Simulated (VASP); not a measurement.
A run of VASP 6.6.1 is set up as follows.

The input POSCAR:

```
GaN
1.0
    3.3712737215      0.0000000000      0.0000000000
   -1.6856368608      2.9196086859      0.0000000000
    0.0000000000      0.0000000000      5.0401628547
Ga N
2 2
Direct
    0.3333333333      0.6666666667     -0.0070312451
    0.6666666667      0.3333333333      0.4929687549
    0.3333333333      0.6666666667      0.3820312451
    0.6666666667      0.3333333333      0.8820312451
```

Contents of INCAR.step1:

```
ALGO = Normal
EDIFF = 1E-5
ENCUT = 520
GGA = PE
ISIF = 2
ISMEAR = 0
KPAR = 2
LASPH = T
LCHARG = F
LREAL = F
LWAVE = T
NBANDS = 26
NELM = 60
PREC = Accurate
SIGMA = 0.01
```

Contents of INCAR.step2:

```
ALGO = Normal
EDIFF = 1E-6
ENCUT = 520
GGA = PE
HFSCREEN = 0.2079
ISIF = 2
ISMEAR = 0
ISTART = 1
KPAR = 2
LASPH = T
LCHARG = F
LHFCALC = T
LREAL = F
LWAVE = F
NBANDS = 26
NELM = 60
PREC = Accurate
PRECFOCK = Normal
SIGMA = 0.01
```

Contents of KPOINTS:

```
k-points
0
Gamma
  6 6 4
```

Potentials or basis: VASP PAW PBE potentials, release 64 (Ga_d, N).

Run with:

```sh
$ cat potpaw_PBE.64/Ga_d/POTCAR potpaw_PBE.64/N/POTCAR > POTCAR
$ cp INCAR.step1 INCAR
$ mpirun -np 2 vasp_std > vasp.out
$ cp INCAR.step2 INCAR
$ mpirun -np 2 vasp_std > vasp.out
```

(1) Predict the pressure.

(2) Estimate the band gap on the k mesh.

## Answers

(1) -14.0 GPa.

(2) 2.37 eV.

Caveat: the cell differs from its parent crystal (epitaxial xy strain +5.9%); the stress differs along the axes, from -21 to -0 GPa; the PAW data sets were made with another functional, which shifts forces and pressure a little.

The HSE06 single point behind this (4 atoms in its input) needed 64 min on 2 MPI ranks of Intel Xeon Platinum 8488C (Sapphire Rapids). The host was shared with other jobs, which can slow a run.
